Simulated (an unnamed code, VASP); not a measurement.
## TlCrF4 in VASP and in the unnamed code

```
Cr Tl F
1.0
    -3.05538    3.05538    2.51356
     3.05538   -3.05538    2.51356
     3.05538    3.05538   -2.51356
Cr Tl F
1 1 4
Cartesian
  0.0000 0.0000 2.5136
  0.0000 0.0000 0.0000
  1.9264 0.0000 0.0000
  4.1844 0.0000 0.0000
  0.0000 1.9264 0.0000
  0.0000 4.1844 0.0000
```

Alike in both runs: task relaxation of cell and atoms; functional PBE; k mesh 3 × 3 × 3; occupations gaussian, width 0.15 eV; collinear spin.

```csv
,VASP,unnamed code
version,VASP 6.6.1,unnamed code
potentials or method,"VASP PAW PBE potentials, release 64 (Cr_pv, Tl_d, F), cutoff 600 eV","scalar-relativistic, plane waves, PAW"
valence electrons in the cell,53,55
```

```csv
,VASP,unnamed code,unnamed code less VASP
net moment per atom (μB),0.83,0.83,+0.004
size of the moment on the site where the two differ most (μB),4.32,4.63,+0.310
relaxed volume (Å³/atom),21.31,24.65,+3.335
relaxed cell length with the largest relative difference (Å),5.502,5.777,+0.2756
```

Site moments also hang on the region over which each program counts them. One of these differences is far larger than is usual between the two programs; its cause wasn't traced. VASP's potentials hold 53 valence electrons a cell and the unnamed code's 55, so a difference there can come from the potentials and not from the codes.

The k mesh is coarse, so the values compare programs but aren't converged. Spin-orbit coupling is off throughout. Noted on VASP's run: the volume moved by over 15 %.

Cost of the runs:

- unnamed code: 28 s of wall time on 1 thread of an Intel Xeon 6975P-C (Granite Rapids), started by `dft run input.yaml --threads 1 --pin off --max-ram 2560MiB --backend cpu --events-out ev --progress --plain --runs-dir out`.

Each run was timed once on a shared host, so it is rough. The unnamed code's time covers its whole relaxation, of 15 steps. The unnamed code was a development build. These times show the scale of the cost.
